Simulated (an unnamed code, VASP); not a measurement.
# LaO4: VASP beside the unnamed code

```
CELL_PARAMETERS angstrom
2.31269 1.33523 3.97038
-2.31269 1.33523 3.97038
0.00000 -2.67047 3.97038
ATOMIC_POSITIONS crystal
La 0.00000 0.00000 0.00000
O 0.00000 0.00000 0.50000
O 0.50000 0.00000 0.00000
O 0.00000 0.50000 0.00000
O 0.50000 0.50000 0.50000
```

Alike in both runs: functional PBE; k mesh 12 × 12 × 12; occupations gaussian, width 0.1 eV; no spin polarisation.

The unnamed code relaxed the structure, and its values are those at the end. VASP's run is a single point on that final structure, the one shown.

|  | VASP | unnamed code |
| --- | --- | --- |
| version | VASP 6.6.1 | unnamed code |
| potentials or method | VASP PAW PBE potentials, release 64 (La, O) | scalar-relativistic, plane waves, PAW |
| plane-wave cutoff (eV) | 520 | 420 |
| valence electrons in the cell | 35 | 35 |

VASP gave:

* gap on the k mesh at the Fermi level (eV): none
* pressure (GPa): -0.3

Task: Estimate the unnamed code's values.

Result: gap on the k mesh at the Fermi level (eV): none; pressure (GPa): 0.0.

A gap of «none» marks a metal or a gap that the smearing closes.

Neither program's run includes spin-orbit coupling.

How long it took:

- unnamed code: 64 s of wall time on 1 thread of an AMD EPYC 7R43 (Zen 3), started by `dft run input.yaml --threads 1 --pin off --max-ram 2560MiB --backend cpu --events-out ev --progress --plain --runs-dir out`.

Each run was timed once on a host shared with other jobs, which can slow it. The unnamed code's time covers its whole relaxation, of 3 steps. The unnamed code was a development build. These times show the scale of the cost.
